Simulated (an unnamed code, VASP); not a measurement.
PdPtAu in VASP and in the unnamed code

File POSCAR:

```
PdPtAu
1.0
    2.8495180000      0.0000000000      0.0000000000
   -1.4247590000      2.4677550000      0.0000000000
    0.0000000000      0.0000000000      6.9863810000
Pd Pt Au
1 1 1
Direct
    0.0000000000      0.0000000000      0.3379550000
    0.6666666667      0.3333333333      0.6590910000
    0.3333333333      0.6666666667      0.0029540000
```

INCAR.step1

```
PREC = Accurate ; ENCUT = 550
ISMEAR = -1 ; SIGMA = 0.1
LREAL = F ; LASPH = T
NELM = 120 ; NBANDS = 22
GGA = PE ; ALGO = Normal
EDIFF = 1E-5 ; LWAVE = T
LCHARG = F ; GGA_COMPAT = F
```

The input INCAR.step2:

```
PREC = Accurate ; ENCUT = 550
EDIFF = 1E-6 ; ISMEAR = -1
SIGMA = 0.1 ; LREAL = F
LASPH = T ; NELM = 120
ALGO = Normal ; ISIF = 2
LWAVE = F ; LCHARG = F
METAGGA = R2SCAN ; LMIXTAU = T
NBANDS = 22 ; ISTART = 1
GGA_COMPAT = F
```

File KPOINTS:

```
Automatic mesh
0
Gamma
  8 8 3
```

Input for the unnamed code:

```yaml
crystal:
  lattice:
    - [2.849518, 0.0, 0.0]
    - [-1.424759, 2.467755, 0.0]
    - [0.0, 0.0, 6.986381]
  atoms:
    - { symbol: Pd, position: [0.0, 0.0, 0.337955] }
    - { symbol: Pt, position: [0.6666666666666666, 0.3333333333333333, 0.659091] }
    - { symbol: Au, position: [0.3333333333333333, 0.6666666666666666, 0.002954] }
kpoints:
  mp_grid:
    grid: [8, 8, 3]
    shift: [0.0, 0.0, 0.0]
hamiltonian:
  xc: r2scan
scf:
  occupations:
    method: fermi_dirac
output:
  forces: true
checkpoint:
  write: ground.run
```

Alike in both runs: task single point; functional r2SCAN; k mesh 8 × 8 × 3; no spin polarisation.

|  | VASP | unnamed code |
| --- | --- | --- |
| version | VASP 6.6.1 | unnamed code |
| potentials or method | VASP PAW PBE potentials, release 64 (Pd, Pt, Au), cutoff 550 eV | plane waves, PAW |
| occupations | fermi-dirac, width 0.1 eV | fermi-dirac |
| valence electrons in the cell | 31 | 55 |

The unnamed code gave:

- rms of the force components (eV/Å): 0.048

Which values does VASP return?

rms of the force components (eV/Å): 0.050.

VASP's potentials were made for PBE, not for r2SCAN. Atom by atom the forces differ by 0.003 eV/Å (rms over components). VASP's potentials hold 31 valence electrons a cell and the unnamed code's 55, so a difference there can come from the potentials and not from the codes.

Neither program's run includes spin-orbit coupling.
